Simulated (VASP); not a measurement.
**Si4IrPd: single point with PBE**

Si4IrPd:

```
Si Pd Ir
1.0
     0.00000    3.49431    3.49431
     3.49431    0.00000    3.49431
     3.49431    3.49431    0.00000
Si Pd Ir
4 1 1
Direct
  0.87363 0.37546 0.37546
  0.37546 0.37546 0.37546
  0.37546 0.87363 0.37546
  0.37546 0.37546 0.87363
  0.00000 0.00000 0.00000
  0.75000 0.75000 0.75000
```

The cell was generated, and may not be a known phase.

```
Program                : VASP 6.6.1
Task                   : single point
Functional             : PBE
Potentials or basis    : VASP PAW PBE potentials, release 64 (Si, Pd, Ir)
Cutoff                 : 500 eV
k mesh                 : 4 × 4 × 4
Occupations            : gaussian, width 0.2 eV
Spin                   : no spin polarisation
Dipole correction      : no
Further INCAR settings : ALGO = Normal; EDIFF = 1e-06; NBANDS = 26
```

```json
{
  "Pressure": "0.0 GPa",
  "Largest force": "0.057 eV/Å",
  "Band gap on the k mesh": "zero (an odd number of electrons rules out a gap without spin polarisation)"
}
```

Forces on the atoms (eV/Å):
```
Si  -0.033  0.033  0.033
Si  -0.033 -0.033 -0.033
Si   0.033 -0.033  0.033
Si   0.033  0.033 -0.033
Pd   0.000  0.000  0.000
Ir   0.000  0.000  0.000
```

Levels at points of the mesh, in eV from the Fermi level:
| k point | band 13 | band 14 | band 15 | band 16 | band 17 | band 18 | band 19 | band 20 | band 21 | band 22 |
| --- | --- | --- | --- | --- | --- | --- | --- | --- | --- | --- |
| (0.00, 0.00, 0.00) | -1.84 | -1.84 | -1.82 | -1.82 | 0.30 | 0.30 | 0.30 | 1.79 | 1.79 | 1.79 |
| (0.50, 0.00, 0.00) | -1.75 | -1.56 | -1.56 | -0.59 | -0.59 | -0.41 | 0.98 | 1.69 | 1.69 | 2.23 |
| (0.50, 0.50, 0.00) | -2.52 | -2.52 | -1.74 | -1.12 | 1.21 | 1.21 | 2.01 | 2.27 | 2.46 | 2.99 |

It took 40 s on 1 thread of Intel(R) Xeon(R) Processor (Emerald Rapids) (shared host), peak memory 0.21 GiB.

Caveat: the k points lie up to 0.39 Å⁻¹ apart, too coarse for converged energies and pressures of a metal; spin-orbit coupling is left out, which moves the levels of the heavy elements; an odd number of electrons without spin polarisation forces a metal; a magnetic or distorted state may lie lower.
